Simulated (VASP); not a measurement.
# ScAlN2 (P4/mmm) in VASP: further runs

Runs on ScAlN2. Level: PBE. Tasks: single point.

Program: VASP 6.6.1. These are calculated values, not measurements. Logs are shortened: lines on timing, memory, paths and dates and some standing lists are left out, and cuts for length are marked.

**1. The cell of the first run**

It takes space group P4/mmm (No. 123, tetragonal). Conventional cell: a = 2.940 Å, b = 2.940 Å, c = 4.170 Å, α = 90.00°, β = 90.00°, γ = 90.00°. Within 2.8 Å of Sc (site symmetry 4/mmm) lie 6 N at 2.08 Å. Within 2.8 Å of N (site symmetry 4/mmm) lie 4 Al at 2.08 Å and 2 Sc at 2.08 Å. N (site symmetry 4/mmm) has 4 Sc at 2.08 Å and 2 Al at 2.08 Å within 2.8 Å. Al (site symmetry 4/mmm) has 6 N at 2.08 Å within 2.8 Å.

**2. Single point, PBE (volume changed by -10%)**

INCAR

```
ALGO     = Normal         # electronic algorithm
EDIFF    = 1E-7           # SCF threshold, eV
ENCUT    = 520            # plane-wave cutoff, eV
GGA      = PE             # functional
ISIF     = 2              # what is computed and relaxed
ISMEAR   = 0              # smearing method
LASPH    = T              # aspherical terms in the spheres
LCHARG   = F              # write CHGCAR
LREAL    = F              # projectors in reciprocal space
LWAVE    = F              # write WAVECAR
NBANDS   = 20             # bands
NELM     = 60             # most SCF steps
PREC     = Accurate       # precision mode
SIGMA    = 0.01           # smearing width, eV
```

KPOINTS

```
k-points
0
Gamma
  4 4 4
```

POSCAR

```
ScAlN2
1.0
    2.9395372357      0.0000000000      0.0000000000
    0.0000000000      2.9395372357      0.0000000000
    0.0000000000      0.0000000000      4.1699301074
Sc N Al
1 2 1
Direct
    0.0000000000      0.0000000000      0.0000000000
    0.0000000000      0.0000000000      0.5000000000
    0.5000000000      0.5000000000      0.0000000000
    0.5000000000      0.5000000000      0.5000000000
```

Potentials or basis: VASP PAW PBE potentials, release 64 (Sc_sv, N, Al).

Launch:

```
$ cat potpaw_PBE.64/Sc_sv/POTCAR potpaw_PBE.64/N/POTCAR potpaw_PBE.64/Al/POTCAR > POTCAR
$ mpirun -np 1 vasp_std > vasp.out
```

OUTCAR:

```text
EDIFF = 1E-7
   ENCUT = 520
   GGA = PE
   ISIF = 2
   ISMEAR = 0
   LASPH = T
   LREAL = F
   NELM = 60
   PREC = Accurate

 ion  position               nearest neighbor table
   1  0.000  0.000  0.000-   3 2.08   3 2.08   3 2.08   3 2.08   2 2.08   2 2.08   4 2.94   4 2.94
                             4 2.94   4 2.94   4 2.94   4 2.94   4 2.94   4 2.94
   2  0.000  0.000  0.500-   4 2.08   4 2.08   4 2.08   4 2.08   1 2.08   1 2.08
   3  0.500  0.500  0.000-   1 2.08   1 2.08   1 2.08   1 2.08   4 2.08   4 2.08
   4  0.500  0.500  0.500-   2 2.08   2 2.08   2 2.08   2 2.08   3 2.08   3 2.08   1 2.94   1 2.94
                             1 2.94   1 2.94   1 2.94   1 2.94   1 2.94   1 2.94

  LATTYP: Found a simple tetragonal cell.
 ALAT       =     2.9395372357
 C/A-ratio  =     1.4185668604

  Lattice vectors:

 A1 = (   2.9395372357,   0.0000000000,   0.0000000000)
 A2 = (   0.0000000000,   2.9395372357,   0.0000000000)
 A3 = (   0.0000000000,   0.0000000000,   4.1699301074)

Analysis of symmetry for initial positions (statically):
=====================================================================
 Subroutine PRICEL returns:
 Original cell was already a primitive cell.

 Routine SETGRP: Setting up the symmetry group for a
 simple tetragonal supercell.

 Subroutine GETGRP returns: Found 16 space group operations
 (whereof 16 operations were pure point group operations)
 out of a pool of 16 trial point group operations.

The static configuration has the point symmetry D_4h.

Analysis of symmetry for dynamics (positions and initial velocities):
=====================================================================
 Subroutine PRICEL returns:
 Original cell was already a primitive cell.

 Routine SETGRP: Setting up the symmetry group for a
 simple tetragonal supercell.

 Subroutine GETGRP returns: Found 16 space group operations
 (whereof 16 operations were pure point group operations)
 out of a pool of 16 trial point group operations.

The dynamic configuration has the point symmetry D_4h.

 Subroutine INISYM returns: Found 16 space group operations
 (whereof 16 operations are pure point group operations),
 and found     1 'primitive' translations

----------------------------------------------------------------------------------------

                                     Primitive cell

  volume of cell :      36.0319

  direct lattice vectors                    reciprocal lattice vectors
     2.939537236  0.000000000  0.000000000     0.340189601  0.000000000  0.000000000
     0.000000000  2.939537236  0.000000000     0.000000000  0.340189601  0.000000000
     0.000000000  0.000000000  4.169930107     0.000000000  0.000000000  0.239812173

  length of vectors
     2.939537236  2.939537236  4.169930107     0.340189601  0.340189601  0.239812173

  position of ions in fractional coordinates (direct lattice)
     0.000000000  0.000000000  0.000000000
     0.000000000  0.000000000  0.500000000
     0.500000000  0.500000000  0.000000000
     0.500000000  0.500000000  0.500000000

  ion indices of the primitive-cell ions
   primitive index   ion index
                 1           1
                 2           2
                 3           3
                 4           4

----------------------------------------------------------------------------------------

 KPOINTS: k-points

Automatic generation of k-mesh.
 Grid dimensions read from file:
 generate k-points for:    4    4    4

 Generating k-lattice:

  Cartesian coordinates                     Fractional coordinates (reciprocal lattice)
     0.085047400  0.000000000  0.000000000     0.250000000  0.000000000  0.000000000
     0.000000000  0.085047400  0.000000000     0.000000000  0.250000000  0.000000000
     0.000000000  0.000000000  0.059953043     0.000000000  0.000000000  0.250000000

  Length of vectors
     0.085047400  0.085047400  0.059953043

  Shift w.r.t. Gamma in fractional coordinates (k-lattice)
     0.000000000  0.000000000  0.000000000

 Subroutine IBZKPT returns following result:
 ===========================================

 Found     18 irreducible k-points:

 Following reciprocal coordinates:
            Coordinates               Weight
  0.000000  0.000000  0.000000      1.000000
  0.250000  0.000000  0.000000      4.000000
  0.500000  0.000000  0.000000      2.000000
  0.250000  0.250000  0.000000      4.000000
  0.500000  0.250000  0.000000      4.000000
  0.500000  0.500000  0.000000      1.000000
[... 10 lines left out ...]
  0.500000  0.250000  0.500000      4.000000
  0.500000  0.500000  0.500000      1.000000
   k-points           NKPTS =     18   k-points in BZ     NKDIM =     18   number of bands    NBANDS=     20
   number of dos      NEDOS =    301   number of ions     NIONS =      4
   total plane-waves  NPLWV =  18432
   dimension x,y,z NGX =    24 NGY =   24 NGZ =   32
   dimension x,y,z NGXF=    48 NGYF=   48 NGZF=   64
   ions per type =               1   2   1
   NGX,Y,Z   is equivalent  to a cutoff of  13.57, 13.57, 12.76 a.u.
   NGXF,Y,Z  is equivalent  to a cutoff of  27.15, 27.15, 25.52 a.u.
 SYSTEM =  unknown system
   PREC   = accura    normal or accurate (medium, high low for compatibility)
   ISTART =      0    job   : 0-new  1-cont  2-samecut
   ICHARG =      2    charge: 1-file 2-atom 10-const
   ISPIN  =      1    spin polarized calculation?
   LNONCOLLINEAR =      F non collinear calculations
   LSORBIT =      F    spin-orbit coupling
   LASPH  =      T    aspherical Exc in radial PAW
   ENCUT  =  520.0 eV  38.22 Ry    6.18 a.u.   5.47  5.47  7.75*2*pi/ulx,y,z
   NELM   =     60;   NELMIN=  2; NELMDL= -5     # of ELM steps
   EDIFF  = 0.1E-06   stopping-criterion for ELM
   LREAL  =      F    real-space projection
   EDIFFG = 0.1E-05   stopping-criterion for IOM
   NSW    =      0    number of steps for IOM
   IBRION =     -1    ionic relax: 0-MD 1-quasi-New 2-CG
   NFREE  =      0    steps in history (QN), initial steepest desc. (CG)
   ISIF   =      2    stress and relaxation
   ISYM   =      2    0-nonsym 1-usesym 2-fastsym
   POTIM  = 0.5000    time-step for ionic-motion
   TEBEG  =    0.0;   TEEND  =   0.0 temperature during run
   PSTRESS=    0.0 pullay stress
   NELECT =      24.0000    total number of electrons
   NUPDOWN=      -1.0000    fix difference up-down
   EMIN   =  10.00;   EMAX   =-10.00  energy-range for DOS
   EFERMI =   0.00;   METHOD = LEGACY
   ISMEAR =     0;   SIGMA  =   0.01  broadening in eV -4-tet -1-fermi 0-gaus
   EFERMI_NEDOS =   21; number of points for ismear=-14 and -15
   IALGO  =     38    algorithm
   IMIX   =      4    mixing-type and parameters
     AMIX     =   0.40;   BMIX     =  1.00
     AMIX_MAG =   1.60;   BMIX_MAG =  1.00
  volume/ion in A,a.u.               =       9.01        60.79
  Fermi-wavevector in a.u.,A,eV,Ry     =   1.429716  2.701771 27.811490  2.044087
  Thomas-Fermi vector in A             =   2.549639
   LORBIT       =      0    0 simple, 1 ext, 2 COOP (PROOUT), +10 PAW based schemes
   GGA     = PE    functional components
   LHFCALC =     F    Hartree Fock is set to
   AEXX    =    0.0000 exact exchange contribution
   IVDW    =     0    specifies the selected vdW correction
   LEPSILON=     F    determine dielectric tensor
   LRPA    =     F    only Hartree local field effects (RPA)
 non-spin polarized calculation
 Gauss-broadening in eV      SIGMA  =   0.01
  energy-cutoff  :      520.00
  volume of cell :       36.03
 maximum number of plane-waves:       999
 NGX is ok and might be reduce to    24
   NGX = 11   NGY = 11   NGZ = 15

 number of electron      23.9999992 magnetization

 Free energy of the ion-electron system (eV)
  ---------------------------------------------------
  ext. energy  EPLUGINS =         0.00000000
  ---------------------------------------------------
  free energy    TOTEN  =       -31.63825995 eV

  energy without entropy =      -31.63825995  energy(sigma->0) =      -31.63825995

 E-fermi :   8.9005     XC(G=0): -12.5257

 val. band max:        8.7290210963   @ k =   0.0000   0.0000   0.0000
 cond. band min:       9.1020624928   @ k =   0.0000   0.0000   0.0000
 fundamental gap:      0.3730413965
 Fermi energy:         8.9004988570

 k-point     1 :       0.0000    0.0000    0.0000
  band No.  band energies     occupation
      1     -38.7401      2.00000
      2     -17.6470      2.00000
      3     -17.2285      2.00000
      4     -17.2285      2.00000
      5      -7.7003      2.00000
      6      -5.0078      2.00000
[... 12 lines left out ...]
     19      16.7144      0.00000
     20      20.3426      0.00000

 k-point     2 :       0.2500    0.0000    0.0000
  band No.  band energies     occupation
      1     -38.6945      2.00000
      2     -17.7049      2.00000
      3     -17.5964      2.00000
      4     -17.1664      2.00000
      5      -6.8951      2.00000
      6      -4.5111      2.00000
[... 12 lines left out ...]
     19      18.3377      0.00000
     20      20.2082      0.00000

 k-point     3 :       0.5000    0.0000    0.0000
  band No.  band energies     occupation
      1     -38.6484      2.00000
      2     -18.1390      2.00000
      3     -17.5452      2.00000
      4     -17.1032      2.00000
      5      -5.7632      2.00000
      6      -4.2587      2.00000
[... 12 lines left out ...]
     19      18.5303      0.00000
     20      19.0284      0.00000

 k-point     4 :       0.2500    0.2500    0.0000
  band No.  band energies     occupation
      1     -38.6507      2.00000
      2     -17.6508      2.00000
      3     -17.5509      2.00000
      4     -17.5401      2.00000
      5      -6.2844      2.00000
      6      -4.5037      2.00000
[... 291 lines left out ...]
 k-point    17 :       0.5000    0.2500    0.5000
  band No.  band energies     occupation
      1     -38.6046      2.00000
      2     -17.9838      2.00000
      3     -17.6046      2.00000
      4     -17.4776      2.00000
      5      -4.6664      2.00000
      6      -4.5106      2.00000
[... 12 lines left out ...]
     19      17.9175      0.00000
     20      18.1699      0.00000

 k-point    18 :       0.5000    0.5000    0.5000
  band No.  band energies     occupation
      1     -38.5622      2.00000
      2     -17.8345      2.00000
      3     -17.8345      2.00000
      4     -17.5554      2.00000
      5      -5.3131      2.00000
      6      -3.9658      2.00000
[... 12 lines left out ...]
     19      18.4497      0.00000
     20      18.4497      0.00000

------------------------ aborting loop because EDIFF is reached ----------------------------------------

  FORCE on cell =-STRESS in cart. coord.  units (eV):
  Direction    XX          YY          ZZ          XY          YZ          ZX
  --------------------------------------------------------------------------------------
  -------------------------------------------------------------------------------------
  Total        7.9787074      7.9787074      7.6024031      0.0000000      0.0000000      0.0000000
  in kB      354.7777800    354.7777800    338.0451950      0.0000000      0.0000000      0.0000000
  external PRESSURE =     349.2002517 kB  Pullay stress =       0.0000000 kB

 VOLUME and BASIS-vectors are now :
 -----------------------------------------------------------------------------
  energy-cutoff  :      520.00
  volume of cell :       36.03
      direct lattice vectors                 reciprocal lattice vectors
     2.939537236  0.000000000  0.000000000     0.340189601  0.000000000  0.000000000
     0.000000000  2.939537236  0.000000000     0.000000000  0.340189601  0.000000000
     0.000000000  0.000000000  4.169930107     0.000000000  0.000000000  0.239812173

 POSITION                                       TOTAL-FORCE (eV/Angst)
 -----------------------------------------------------------------------------------
      0.00000      0.00000      0.00000         0.000000      0.000000      0.000000
      0.00000      0.00000      2.08497         0.000000      0.000000      0.000000
      1.46977      1.46977      0.00000         0.000000      0.000000      0.000000
      1.46977      1.46977      2.08497         0.000000      0.000000      0.000000
 -----------------------------------------------------------------------------------
    total drift:                                0.000000     -0.000000     -0.000000

  FREE ENERGIE OF THE ION-ELECTRON SYSTEM (eV)
  ---------------------------------------------------
  free  energy   TOTEN  =       -31.6382599479 eV

  energy  without entropy=      -31.6382599479  energy(sigma->0) =      -31.63825995
```

Run time: 20 s. Hardware: 1 thread of AMD EPYC 7R13, shared host; peak memory 0.12 GiB.

Results:

| Quantity | Value |
| --- | --- |
| Free energy | -31.6383 eV |
| Pressure | 34.9 GPa |
| Band gap on the k mesh | 0.37 eV, direct |

Caveat: the k points lie up to 0.53 Å⁻¹ apart.

**3. Single point, PBE (volume changed by -5%)**

INCAR

```
SYSTEM = ScAlN2
  ALGO = Normal
  EDIFF = 1E-7
  ENCUT = 520
  GGA = PE
  ISIF = 2
  ISMEAR = 0
  LASPH = .TRUE.
  LCHARG = .FALSE.
  LREAL = .FALSE.
  LWAVE = .FALSE.
  NBANDS = 20
  NELM = 60
  PREC = Accurate
  SIGMA = 0.01
```

KPOINTS

```
k-points
0
G
  4 4 4
  0 0 0
```

POSCAR

```
ScAlN2
1.0
    2.9929950447      0.0000000000      0.0000000000
    0.0000000000      2.9929950447      0.0000000000
    0.0000000000      0.0000000000      4.2457635836
Sc N Al
1 2 1
Direct
    0.0000000000      0.0000000000      0.0000000000
    0.0000000000      0.0000000000      0.5000000000
    0.5000000000      0.5000000000      0.0000000000
    0.5000000000      0.5000000000      0.5000000000
```

Potentials or basis: VASP PAW PBE potentials, release 64 (Sc_sv, N, Al).

Launch:

```
$ cat potpaw_PBE.64/Sc_sv/POTCAR potpaw_PBE.64/N/POTCAR potpaw_PBE.64/Al/POTCAR > POTCAR
$ mpirun -np 1 vasp_std > vasp.out
```

Wall time 20 s (1 thread of AMD EPYC 7R13, shared host); peak memory 0.12 GiB.

Results (log left out):

```
Free energy            : -31.9652 eV
Pressure               : 17.8 GPa
Band gap on the k mesh : 0.52 eV, direct
```

Stress tensor (GPa, compression positive):
```
18.26  0.00  0.00
 0.00 18.26  0.00
 0.00  0.00 17.00
```

Levels at points of the mesh, in eV from the valence-band top:
```
           k point  band 10  band 11  band 12  band 13  band 14  band 15
(0.00, 0.00, 0.00)    -0.05     0.00     0.00     0.52     2.86     3.97
(0.50, 0.00, 0.00)    -3.11    -1.71    -1.39     4.59     4.86     5.50
(0.50, 0.50, 0.00)    -1.24    -1.24    -0.75     1.06     1.06     2.46
(0.00, 0.00, 0.50)    -2.39    -0.48    -0.48     0.82     4.85     5.48
(0.50, 0.00, 0.50)    -3.07    -1.80    -1.63     5.02     5.40     5.72
(0.50, 0.50, 0.50)    -3.01    -2.26    -2.26     4.04     4.04     5.96
```

Caveat: the k points lie up to 0.52 Å⁻¹ apart. A k mesh can miss the band edges.
